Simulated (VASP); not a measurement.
# Pd (P6_3/mmc) in VASP: single point with PBEsol

Aim: the single point of Pd with PBEsol.

All numbers are computed with VASP 6.6.1; they aren't measurements. Logs are shortened: lines on timing, memory, paths and dates and some standing lists are left out, and cuts for length are marked.

## 1. The cell of the first run

It takes space group P6_3/mmc (No. 194, hexagonal). Conventional cell: a = 2.763 Å, b = 2.763 Å, c = 9.118 Å, α = 90.00°, β = 90.00°, γ = 120.00°. Pd (site symmetry -3m) has 12 Pd at 2.76 to 2.78 Å within 3.6 Å. Pd (site symmetry -6m2) has 12 Pd at 2.76 to 2.78 Å within 3.6 Å.

This isn't the form of Pd at room conditions, which is fcc.

## 2. Single point, PBEsol

INCAR reads:

```
SYSTEM = Pd
ALGO = Normal ; EDIFF = 1E-6
ENCUT = 500 ; GGA = PS
GGA_COMPAT = .False. ; ISIF = 2
ISMEAR = -1 ; LASPH = .True.
LCHARG = .False. ; LREAL = .False.
LWAVE = .False. ; NBANDS = 28
NELM = 120 ; PREC = Accurate
SIGMA = 0.1
```

KPOINTS reads:

```
k-points
0
Gamma
  10 10 3
  0 0 0
```

POSCAR reads:

```
Pd
1.0
    2.7625620000      0.0000000000      0.0000000000
   -1.3812810000      2.3924490000      0.0000000000
    0.0000000000      0.0000000000      9.1183940000
Pd
4
Direct
    0.0000000000      0.0000000000      0.0000000000
    0.3333333333      0.6666666667      0.2500000000
    0.0000000000      0.0000000000      0.5000000000
    0.6666666667      0.3333333333      0.7500000000
```

Potentials or basis: VASP PAW PBE potentials, release 64 (Pd).

Started as:

```console
cat potpaw_PBE.64/Pd/POTCAR > POTCAR
mpirun -np 1 vasp_std > vasp.out
```

OUTCAR:

```text
SYSTEM = Pd
   EDIFF = 1E-6
   ENCUT = 500
   GGA = PS
   ISIF = 2
   ISMEAR = -1
   LASPH = .True.
   LREAL = .False.
   NELM = 120
   PREC = Accurate

 ion  position               nearest neighbor table
   1  0.000  0.000  0.000-   2 2.78   4 2.78   4 2.78   2 2.78   4 2.78   2 2.78
   2  0.333  0.667  0.250-   1 2.78   3 2.78   1 2.78   3 2.78   1 2.78   3 2.78
   3  0.000  0.000  0.500-   2 2.78   4 2.78   4 2.78   2 2.78   4 2.78   2 2.78
   4  0.667  0.333  0.750-   1 2.78   3 2.78   1 2.78   3 2.78   1 2.78   3 2.78

  LATTYP: Found a hexagonal cell.
 ALAT       =     2.7625620000
 C/A-ratio  =     3.3007020295

  Lattice vectors:

 A1 = (   2.7625620000,   0.0000000000,   0.0000000000)
 A2 = (  -1.3812810000,   2.3924490000,   0.0000000000)
 A3 = (   0.0000000000,   0.0000000000,   9.1183940000)

Analysis of symmetry for initial positions (statically):
=====================================================================
 Subroutine PRICEL returns:
 Original cell was already a primitive cell.

 Routine SETGRP: Setting up the symmetry group for a
 hexagonal supercell.

 Subroutine GETGRP returns: Found 24 space group operations
 (whereof 12 operations were pure point group operations)
 out of a pool of 24 trial point group operations.

The static configuration has the point symmetry D_3d.
 The point group associated with its full space group is D_6h.

Analysis of symmetry for dynamics (positions and initial velocities):
=====================================================================
 Subroutine PRICEL returns:
 Original cell was already a primitive cell.

 Routine SETGRP: Setting up the symmetry group for a
 hexagonal supercell.

 Subroutine GETGRP returns: Found 24 space group operations
 (whereof 12 operations were pure point group operations)
 out of a pool of 24 trial point group operations.

The dynamic configuration has the point symmetry D_3d.
 The point group associated with its full space group is D_6h.

 Subroutine INISYM returns: Found 24 space group operations
 (whereof 12 operations are pure point group operations),
 and found     1 'primitive' translations

----------------------------------------------------------------------------------------

                                     Primitive cell

  volume of cell :      60.2661

  direct lattice vectors                    reciprocal lattice vectors
     2.762562000  0.000000000  0.000000000     0.361982826  0.208990871  0.000000000
    -1.381281000  2.392449000  0.000000000     0.000000000  0.417981742  0.000000000
     0.000000000  0.000000000  9.118394000     0.000000000  0.000000000  0.109668435

  length of vectors
     2.762562000  2.762562111  9.118394000     0.417981759  0.417981742  0.109668435

  position of ions in fractional coordinates (direct lattice)
     0.000000000  0.000000000  0.000000000
     0.333333333  0.666666667  0.250000000
     0.000000000  0.000000000  0.500000000
     0.666666667  0.333333333  0.750000000

  ion indices of the primitive-cell ions
   primitive index   ion index
                 1           1
                 2           2
                 3           3
                 4           4

----------------------------------------------------------------------------------------

 KPOINTS: k-points

Automatic generation of k-mesh.
 Grid dimensions read from file:
 generate k-points for:   10   10    3

 Generating k-lattice:

  Cartesian coordinates                     Fractional coordinates (reciprocal lattice)
     0.036198283  0.020899087  0.000000000     0.100000000 -0.000000000  0.000000000
     0.000000000  0.041798174  0.000000000     0.000000000  0.100000000  0.000000000
     0.000000000  0.000000000  0.036556145     0.000000000  0.000000000  0.333333333

  Length of vectors
     0.041798176  0.041798174  0.036556145

  Shift w.r.t. Gamma in fractional coordinates (k-lattice)
     0.000000000  0.000000000  0.000000000

 Subroutine IBZKPT returns following result:
 ===========================================

 Found     28 irreducible k-points:

 Following reciprocal coordinates:
            Coordinates               Weight
  0.000000  0.000000  0.000000      1.000000
  0.100000  0.000000  0.000000      6.000000
  0.200000  0.000000  0.000000      6.000000
  0.300000 -0.000000  0.000000      6.000000
  0.400000  0.000000  0.000000      6.000000
  0.500000  0.000000  0.000000      3.000000
[... 16 lines left out ...]
  0.300000  0.100000  0.333333     24.000000
  0.400000  0.100000  0.333333     24.000000
 [... further k-points ...]
   k-points           NKPTS =     28   k-points in BZ     NKDIM =     28   number of bands    NBANDS=     28
   number of dos      NEDOS =    301   number of ions     NIONS =      4
   total plane-waves  NPLWV =  28000
   dimension x,y,z NGX =    20 NGY =   20 NGZ =   70
   dimension x,y,z NGXF=    40 NGYF=   40 NGZF=  140
   ions per type =               4
   NGX,Y,Z   is equivalent  to a cutoff of  12.04, 12.04, 12.76 a.u.
   NGXF,Y,Z  is equivalent  to a cutoff of  24.07, 24.07, 25.52 a.u.
 SYSTEM =  Pd
   PREC   = accura    normal or accurate (medium, high low for compatibility)
   ISTART =      0    job   : 0-new  1-cont  2-samecut
   ICHARG =      2    charge: 1-file 2-atom 10-const
   ISPIN  =      1    spin polarized calculation?
   LNONCOLLINEAR =      F non collinear calculations
   LSORBIT =      F    spin-orbit coupling
   LASPH  =      T    aspherical Exc in radial PAW
   ENCUT  =  500.0 eV  36.75 Ry    6.06 a.u.   5.04  5.04 16.62*2*pi/ulx,y,z
   NELM   =    120;   NELMIN=  2; NELMDL= -5     # of ELM steps
   EDIFF  = 0.1E-05   stopping-criterion for ELM
   LREAL  =      F    real-space projection
   EDIFFG = 0.1E-04   stopping-criterion for IOM
   NSW    =      0    number of steps for IOM
   IBRION =     -1    ionic relax: 0-MD 1-quasi-New 2-CG
   NFREE  =      0    steps in history (QN), initial steepest desc. (CG)
   ISIF   =      2    stress and relaxation
   ISYM   =      2    0-nonsym 1-usesym 2-fastsym
   POTIM  = 0.5000    time-step for ionic-motion
   TEBEG  =    0.0;   TEEND  =   0.0 temperature during run
   PSTRESS=    0.0 pullay stress
   NELECT =      40.0000    total number of electrons
   NUPDOWN=      -1.0000    fix difference up-down
   EMIN   =  10.00;   EMAX   =-10.00  energy-range for DOS
   EFERMI =   0.00;   METHOD = LEGACY
   ISMEAR =    -1;   SIGMA  =   0.10  broadening in eV -4-tet -1-fermi 0-gaus
   EFERMI_NEDOS =   21; number of points for ismear=-14 and -15
   IALGO  =     38    algorithm
   IMIX   =      4    mixing-type and parameters
     AMIX     =   0.40;   BMIX     =  1.00
     AMIX_MAG =   1.60;   BMIX_MAG =  1.00
  volume/ion in A,a.u.               =      15.07       101.67
  Fermi-wavevector in a.u.,A,eV,Ry     =   1.428029  2.698584 27.745924  2.039268
  Thomas-Fermi vector in A             =   2.548135
   LORBIT       =      0    0 simple, 1 ext, 2 COOP (PROOUT), +10 PAW based schemes
   GGA     = PS    functional components
   LHFCALC =     F    Hartree Fock is set to
   AEXX    =    0.0000 exact exchange contribution
   IVDW    =     0    specifies the selected vdW correction
   LEPSILON=     F    determine dielectric tensor
   LRPA    =     F    only Hartree local field effects (RPA)
 non-spin polarized calculation
  energy-cutoff  :      500.00
  volume of cell :       60.27
 maximum number of plane-waves:      1546
   NGX = 11   NGY = 11   NGZ = 33

 number of electron      40.0000005 magnetization

 Free energy of the ion-electron system (eV)
  ---------------------------------------------------
  ext. energy  EPLUGINS =         0.00000000
  ---------------------------------------------------
  free energy    TOTEN  =       -23.89437157 eV

  energy without entropy =      -23.64450330  energy(sigma->0) =      -23.76943744

 E-fermi :   9.3151     XC(G=0): -13.2466

 val. band max:        9.3057677388   @ k =   0.4000   0.0000   0.3333
 cond. band min:       9.3182385740   @ k =   0.3000  -0.0000   0.0000
 fundamental gap:      0.0124708353
 Fermi energy:         9.3151462008

 k-point     1 :       0.0000    0.0000    0.0000
  band No.  band energies     occupation
      1       2.1899      2.00000
      2       3.8406      2.00000
      3       3.8445      2.00000
      4       4.0854      2.00000
      5       6.4349      2.00000
      6       6.4558      2.00000
[... 20 lines left out ...]
     27      23.3952      0.00000
     28      26.1579      0.00000

 k-point     2 :       0.1000    0.0000    0.0000
  band No.  band energies     occupation
      1       2.5063      2.00000
      2       4.1222      2.00000
      3       4.1289      2.00000
      4       4.3132      2.00000
      5       6.0522      2.00000
      6       6.2305      2.00000
[... 20 lines left out ...]
     27      23.5854      0.00000
     28      26.2648      0.00000

 k-point     3 :       0.2000    0.0000    0.0000
  band No.  band energies     occupation
      1       3.3503      2.00000
      2       4.6164      2.00000
      3       4.6861      2.00000
      4       4.8536      2.00000
      5       5.5925      2.00000
      6       5.7990      2.00000
[... 20 lines left out ...]
     27      24.0734      0.00000
     28      24.1637      0.00000

 k-point     4 :       0.3000   -0.0000    0.0000
  band No.  band energies     occupation
      1       4.1810      2.00000
      2       4.5701      2.00000
      3       4.5774      2.00000
      4       4.9398      2.00000
      5       5.3988      2.00000
      6       5.4350      2.00000
[... 20 lines left out ...]
     27      21.9853      0.00000
     28      22.1301      0.00000

 k-point     5 :       0.4000    0.0000    0.0000
  band No.  band energies     occupation
      1       4.1681      2.00000
      2       4.2087      2.00000
      3       4.3476      2.00000
      4       4.8322      2.00000
      5       5.0641      2.00000
      6       5.4320      2.00000
[... 20 lines left out ...]
     27      19.2706      0.00000
     28      19.6212      0.00000

 k-point     6 :       0.5000    0.0000    0.0000
  band No.  band energies     occupation
      1       4.0590      2.00000
      2       4.0771      2.00000
      3       4.2399      2.00000
      4       4.7337      2.00000
      5       4.9349      2.00000
      6       5.4452      2.00000
[... 463 lines left out ...]
      5       5.8762      2.00000
      6       5.9687      2.00000
[... 20 lines left out ...]
     27      25.3376      0.00000
     28      25.6908      0.00000

 k-point    22 :       0.2000    0.1000    0.3333
  band No.  band energies     occupation
      1       4.1638      2.00000
      2       4.4686      2.00000
      3       5.0426      2.00000
      4       5.2747      2.00000
      5       5.3739      2.00000
      6       5.6418      2.00000
[... 20 lines left out ...]
     27      22.1869      0.00000
     28      22.9016      0.00000

 k-point    23 :       0.3000    0.1000    0.3333
  band No.  band energies     occupation
      1       4.4772      2.00000
      2       4.6645      2.00000
      3       4.6904      2.00000
      4       4.9613      2.00000
      5       5.0057      2.00000
      6       5.2516      2.00000
[... 20 lines left out ...]
     27      20.1395      0.00000
     28      21.6842      0.00000

 k-point    24 :       0.4000    0.1000    0.3333
  band No.  band energies     occupation
      1       4.3679      2.00000
      2       4.4271      2.00000
      3       4.5421      2.00000
      4       4.7768      2.00000
      5       4.8723      2.00000
      6       4.9498      2.00000
[... 20 lines left out ...]
     27      19.2919      0.00000
     28      20.1148      0.00000

 [... further k-points ...]
[... 5 lines left out ...]
  --------------------------------------------------------------------------------------
  -------------------------------------------------------------------------------------
  Total       -2.2530630     -2.2530632     -2.2146973     -0.0000000     -0.0000000      0.0000000
  in kB      -59.8977946    -59.8978011    -58.8778421     -0.0000000     -0.0000000      0.0000000
  external PRESSURE =     -59.5578126 kB  Pullay stress =       0.0000000 kB

 VOLUME and BASIS-vectors are now :
 -----------------------------------------------------------------------------
  energy-cutoff  :      500.00
  volume of cell :       60.27
      direct lattice vectors                 reciprocal lattice vectors
     2.762562000  0.000000000  0.000000000     0.361982826  0.208990871  0.000000000
    -1.381281000  2.392449000  0.000000000     0.000000000  0.417981742  0.000000000
     0.000000000  0.000000000  9.118394000     0.000000000  0.000000000  0.109668435

 POSITION                                       TOTAL-FORCE (eV/Angst)
 -----------------------------------------------------------------------------------
      0.00000      0.00000      0.00000         0.000000      0.000000      0.000000
     -0.00000      1.59497      2.27960        -0.000000      0.000000     -0.000000
      0.00000      0.00000      4.55920         0.000000      0.000000      0.000000
      1.38128      0.79748      6.83880        -0.000000      0.000000      0.000000
 -----------------------------------------------------------------------------------
    total drift:                                0.000000     -0.000000      0.000000

  FREE ENERGIE OF THE ION-ELECTRON SYSTEM (eV)
  ---------------------------------------------------
  free  energy   TOTEN  =       -23.8943715714 eV

  energy  without entropy=      -23.6445033031  energy(sigma->0) =      -23.76943744
```

Run time: 31 s. Hardware: 1 thread of Intel Xeon 8481C, shared host; peak memory 0.18 GiB.

Results:

| Property | Result |
| --- | --- |
| Free energy | -23.8944 eV |
| Pressure | -6.0 GPa |
| Band gap on the k mesh | zero (bands 20 and 21 overlap by 0.89 eV) |

Stress tensor (GPa, compression positive):
```
-5.99  0.00  0.00
 0.00 -5.99  0.00
 0.00  0.00 -5.89
```

Caveat: the cell stands under tension; the PAW data sets were made with another functional, which shifts forces and pressure a little.
